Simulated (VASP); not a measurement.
# BP in VASP: notebook, part 2 of 2

VASP 6.6.1. The steps go on from the part before.

**5. Single point, PBE+D3(BJ) (layers slid over each other)**

Contents of INCAR:

```
ALGO = Normal ; DIPOL = 0.5 0.5 0.377
EDIFF = 1E-6 ; ENCUT = 420
GGA = PE ; GGA_COMPAT = F
IDIPOL = 3 ; ISIF = 2
ISMEAR = 0 ; IVDW = 12
LASPH = T ; LCHARG = F
LDIPOL = T ; LREAL = F
LWAVE = F ; NBANDS = 16
NELM = 120 ; NELMDL = -8
PREC = Accurate ; SIGMA = 0.05
```

Contents of KPOINTS:

```
k-points
0
Gamma
  9 9 1
```

Contents of POSCAR:

```
BP
1.0
    3.2059828625      0.0000000000      0.0000000000
   -1.6029914312      2.7764626030      0.0000000000
    0.0000000000      0.0000000000     17.5000000000
B P
2 2
Direct
    0.3333333333      0.6666666667      0.2571428571
    1.2222222222     -0.2222222222      0.4960000000
    0.6666666667      0.3333333333      0.2571428571
    1.5555555556     -0.5555555556      0.4960000000
```

Potentials or basis: VASP PAW PBE potentials, release 64 (B, P).

On the command line:

```console
cat potpaw_PBE.64/B/POTCAR potpaw_PBE.64/P/POTCAR > POTCAR
mpirun -np 1 vasp_std > vasp.out
```

OUTCAR:

```text
EDIFF = 1E-6
   ENCUT = 420
   GGA = PE
   ISIF = 2
   ISMEAR = 0
   IVDW = 12
   LASPH = T
   LREAL = F
   NELM = 120
   NELMDL = -8
   PREC = Accurate
 IVDW          = 12

 ion  position               nearest neighbor table
   1  0.333  0.667  0.257-   3 1.85   3 1.85   3 1.85
   2  0.222  0.778  0.496-   4 1.85   4 1.85   4 1.85
   3  0.667  0.333  0.257-   1 1.85   1 1.85   1 1.85
   4  0.556  0.444  0.496-   2 1.85   2 1.85   2 1.85

  LATTYP: Found a hexagonal cell.
 ALAT       =     3.2059828625
 C/A-ratio  =     5.4585444622

  Lattice vectors:

 A1 = (   3.2059828625,   0.0000000000,   0.0000000000)
 A2 = (  -1.6029914312,   2.7764626030,   0.0000000000)
 A3 = (   0.0000000000,   0.0000000000,  17.5000000000)

Analysis of symmetry for initial positions (statically):
=====================================================================
 Subroutine PRICEL returns:
 Original cell was already a primitive cell.

 Routine SETGRP: Setting up the symmetry group for a
 hexagonal supercell.

 Subroutine GETGRP returns: Found  2 space group operations
 (whereof  2 operations were pure point group operations)
 out of a pool of 24 trial point group operations.

The static configuration has the point symmetry C_1h.

Analysis of symmetry for dynamics (positions and initial velocities):
=====================================================================
 Subroutine PRICEL returns:
 Original cell was already a primitive cell.

 Routine SETGRP: Setting up the symmetry group for a
 hexagonal supercell.

 Subroutine GETGRP returns: Found  2 space group operations
 (whereof  2 operations were pure point group operations)
 out of a pool of 24 trial point group operations.

The dynamic configuration has the point symmetry C_1h.

 Subroutine INISYM returns: Found  2 space group operations
 (whereof  2 operations are pure point group operations),
 and found     1 'primitive' translations

----------------------------------------------------------------------------------------

[... 126 lines left out ...]
 non-spin polarized calculation
 Gauss-broadening in eV      SIGMA  =   0.05
  energy-cutoff  :      420.00
  volume of cell :      155.77
 maximum number of plane-waves:      3119
 NGX is ok and might be reduce to    24
   NGX = 11   NGY = 11   NGZ = 59

 dipolmoment           0.000000      0.000000      0.000078 electrons x Angstroem

 number of electron      16.0000000 magnetization

 dipolmoment           0.000000      0.000000     -0.000713 electrons x Angstroem

 Free energy of the ion-electron system (eV)
  ---------------------------------------------------
  ext. energy  EPLUGINS =         0.00000000
  ---------------------------------------------------
  free energy    TOTEN  =       -24.32907485 eV

  energy without entropy =      -24.32907485  energy(sigma->0) =      -24.32907485

 E-fermi :  -0.9646     XC(G=0):  -4.4417

 val. band max:       -1.2451597639   @ k =   0.3333   0.3333   0.0000
 cond. band min:      -0.7284302031   @ k =   0.3333   0.3333   0.0000
 fundamental gap:      0.5167295608
 Fermi energy:        -0.9646264663

 k-point     1 :       0.0000    0.0000    0.0000
  band No.  band energies     occupation
      1     -15.1873      2.00000
      2     -15.1154      2.00000
      3      -5.9280      2.00000
      4      -5.2889      2.00000
      5      -3.0953      2.00000
      6      -3.0913      2.00000
[... 433 lines left out ...]
      3      -9.2440      2.00000
      4      -9.1954      2.00000
      5      -7.0230      2.00000
      6      -6.9796      2.00000
[... 8 lines left out ...]
     15       6.2298      0.00000
     16       7.0469      0.00000

 [... further k-points ...]

------------------------ aborting loop because EDIFF is reached ----------------------------------------

 vacuum level on the upper side and lower side of the slab       (xc-potential included)        -0.125        -0.109

 Edisp (eV)   -0.64207

 E8    (eV) :    -0.2397

  FORCE on cell =-STRESS in cart. coord.  units (eV):
  Direction    XX          YY          ZZ          XY          YZ          ZX
  --------------------------------------------------------------------------------------
  -------------------------------------------------------------------------------------
  Total      -0.24751    -0.25477    -0.22039    -0.00629     0.03631    -0.06289
  in kB      -2.54576    -2.62043    -2.26681    -0.06467     0.37344    -0.64682
  external pressure =       -2.48 kB  Pullay stress =        0.00 kB

 VOLUME and BASIS-vectors are now :
 -----------------------------------------------------------------------------
  energy-cutoff  :      420.00
  volume of cell :      155.77
      direct lattice vectors                 reciprocal lattice vectors
     3.205982862  0.000000000  0.000000000     0.311916826  0.180085264  0.000000000
    -1.602991431  2.776462603  0.000000000     0.000000000  0.360170527  0.000000000
     0.000000000  0.000000000 17.500000000     0.000000000  0.000000000  0.057142857

 POSITION                                       TOTAL-FORCE (eV/Angst)
 -----------------------------------------------------------------------------------
     -0.00000      1.85098      4.50000        -0.015058      0.008694      0.011654
     -0.53433      2.15947      8.68000         0.015597     -0.009005     -0.009316
      1.60299      0.92549      4.50000         0.030101     -0.017379      0.036830
      1.06866      1.23398      8.68000        -0.030640      0.017690     -0.039168
 -----------------------------------------------------------------------------------
    total drift:                                0.000003     -0.000002     -0.000165

  FREE ENERGIE OF THE ION-ELECTRON SYSTEM (eV)
  ---------------------------------------------------
  free  energy   TOTEN  =       -24.9711418992 eV

  energy  without entropy=      -24.9711418992  energy(sigma->0) =      -24.97114190

 vacuum level on the upper side and lower side of the slab         3.577         3.595
```

Run time: 92 s. Hardware: 1 thread of Intel Xeon 8481C, shared host; peak memory 0.26 GiB.

Results:

```yaml
Free_energy: -24.9711 eV
Largest_force: 0.053 eV/Å
Band_gap_on_the_k_mesh: 0.52 eV
Dispersion_energy_per_atom: -0.161 eV
```

Forces in eV/Å, atoms in the order of the input:
```
B   -0.015  0.009  0.012
B    0.016 -0.009 -0.009
P    0.030 -0.017  0.037
P   -0.031  0.018 -0.039
```

Levels at points of the mesh, in eV from the valence-band top:
```tsv
k point	band 6	band 7	band 8	band 9	band 10	band 11
(0.00, 0.00, 0.00)	-1.85	-1.83	-1.83	3.44	4.31	4.47
```

Caveat: the cell differs from its parent crystal (layers slid over each other); semilocal functionals underestimate gaps, and a narrow one can read as zero.

**6. The runs side by side**

| cell | gap on the mesh (eV) | largest force (eV/Å) |
| --- | --- | --- |
| as given, atomic positions A | 0.72 | 0.07 |
| as given, atomic positions B | 0.74 | 0.22 |
| as given, atomic positions C | 0.47 | 0.55 |
| as given, atomic positions D | 0.52 | 0.05 |

Alike in all rows: task single point; level PBE+D3(BJ); potentials or basis VASP PAW PBE potentials, release 64 (B, P); no spin polarisation; k mesh 9 × 9 × 1; cutoff (eV) 420; smearing gaussian 0.05 eV.

Caveats: semilocal functionals underestimate gaps, and a narrow one can read as zero.

Total energies depend on the potentials used, so only differences within one code and one set of settings carry meaning.
